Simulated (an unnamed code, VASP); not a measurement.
# ZnO: VASP beside the unnamed code

The input INCAR:

```
  ALGO = Normal
  EDIFF = 1E-6
  ENCUT = 520
  GGA = PE
  ISIF = 2
  ISMEAR = 0
  LASPH = True
  LCHARG = True
  LELF = True
  LREAL = False
  LVHAR = True
  LWAVE = False
  NBANDS = 26
  NELM = 80
  PREC = Accurate
  SIGMA = 0.05
```

KPOINTS

```
k-points
0
Gamma
  12 12 6
```

File POSCAR:

```
ZnO
1.0
    3.2493080000      0.0000000000      0.0000000000
   -1.6246540000      2.8139832727      0.0000000000
    0.0000000000      0.0000000000      5.2057090000
Zn O
2 2
Direct
    0.3333333333      0.6666666667      0.5000000000
    0.6666666667      0.3333333333      0.0000000000
    0.6666666667      0.3333333333      0.3790100000
    0.3333333333      0.6666666667      0.9078245188
```

Input for the unnamed code:

```yaml
crystal:
  lattice:
    - [3.249308, 0.0, 0.0]
    - [-1.624654, 2.8139832727, 0.0]
    - [0.0, 0.0, 5.205709]
  atoms:
    - { symbol: Zn, position: [0.3333333333, 0.6666666667, 0.5] }
    - { symbol: Zn, position: [0.6666666667, 0.3333333333, 0.0] }
    - { symbol: O, position: [0.6666666667, 0.3333333333, 0.37901] }
    - { symbol: O, position: [0.3333333333, 0.6666666667, 0.9078245188] }
basis:
  ecutwfc: 420
  fft_grid_basis: typed
kpoints:
  mp_grid: { grid: [12, 12, 6] }
hamiltonian:
  xc: pbe
scf:
  occupations: { method: gaussian, width: 0.05 }
output:
  forces: true
  stress: true
  eigenvalues: true
  bader: true
  write_density: true
  volumetric_format: npy
```

Alike in both runs: task single point; functional PBE; k mesh 12 × 12 × 6; occupations gaussian, width 0.05 eV; no spin polarisation.

|  | VASP | unnamed code |
| --- | --- | --- |
| version | VASP 6.6.1 | unnamed code |
| potentials or method | VASP PAW PBE potentials, release 64 (Zn, O), cutoff 520 eV | scalar-relativistic, plane waves, PAW |
| valence electrons in the cell | 36 | 36 |

|  | VASP | unnamed code | unnamed code less VASP |
| --- | --- | --- | --- |
| gap on the k mesh at the Fermi level (eV) | 0.73 | 0.74 | +0.013 |
| pressure (GPa) | 6.5 | 5.6 | -0.90 |
| traceless stress, the component that is largest in VASP (GPa) | -2.68 | -2.43 | +0.253 |
| rms of the force components (eV/Å) | 0.449 | 0.437 | -0.0119 |

Atom by atom the forces differ by 0.014 eV/Å (rms over components).

How long it took:

- unnamed code: 39 s of wall time on 1 thread of an Arm Neoverse V2, started by `dft run input.yaml --threads 1 --pin off --max-ram 2560MiB --backend cpu --events-out ev --progress --plain --runs-dir out`.

Each run was timed once on a shared host, so it is rough. A run may also have computed things that aren't shown. The unnamed code was a development build. These times show the scale of the cost.
